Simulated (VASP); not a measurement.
Write the native input for VASP 6.6.1 that does the following.

| Property | Result |
| --- | --- |
| Task | single point |
| Functional | PBE |
| Potentials or basis | VASP PAW PBE potentials, release 64 (Cs_sv, Ta_pv) |
| Cutoff | 520 eV |
| k mesh | 18 × 18 × 18 |
| Occupations | gaussian, width 0.1 eV |
| Spin | no spin polarisation |
| Dipole correction | no |
| Further INCAR settings | ALGO = Fast; EDIFF = 1e-07; NBANDS = 17 |

The structure of CsTa lies in POSCAR:

```
CsTa
1.0
    1.5961312700      0.9215268184      6.7366352233
   -1.5961312700      0.9215268184      6.7366352233
    0.0000000000     -1.8430536368      6.7366352233
Cs Ta
1 1
Direct
    0.0000000000      0.0000000000      0.0000000000
    0.5000000000      0.5000000000      0.5000000000
```

These files were run (other wordings do the same):

INCAR

```
PREC = Accurate ; ENCUT = 520
EDIFF = 1E-7 ; ISMEAR = 0
SIGMA = 0.1 ; LREAL = F
LASPH = T ; NELM = 80
ALGO = Fast ; ISIF = 2
LWAVE = F ; LCHARG = F
GGA = PE ; NBANDS = 17
```

KPOINTS

```
regular mesh
0
Gamma
  18 18 18
```

Potentials or basis: VASP PAW PBE potentials, release 64 (Cs_sv, Ta_pv).

The run is started by

```bash
$ cat potpaw_PBE.64/Cs_sv/POTCAR potpaw_PBE.64/Ta_pv/POTCAR > POTCAR
$ mpirun -np 1 vasp_std > vasp.out
```

It gave:

```yaml
Pressure: 0.4 GPa
Band_gap_on_the_k_mesh: zero (bands 10 and 11 overlap by 0.98 eV)
```

Caveat: spin-orbit coupling is left out, which moves the levels of the heavy elements.

It took 49 min on 1 thread of Oxide Virtual Turin-like Processor, on a shared host, peak memory 0.8 GiB.
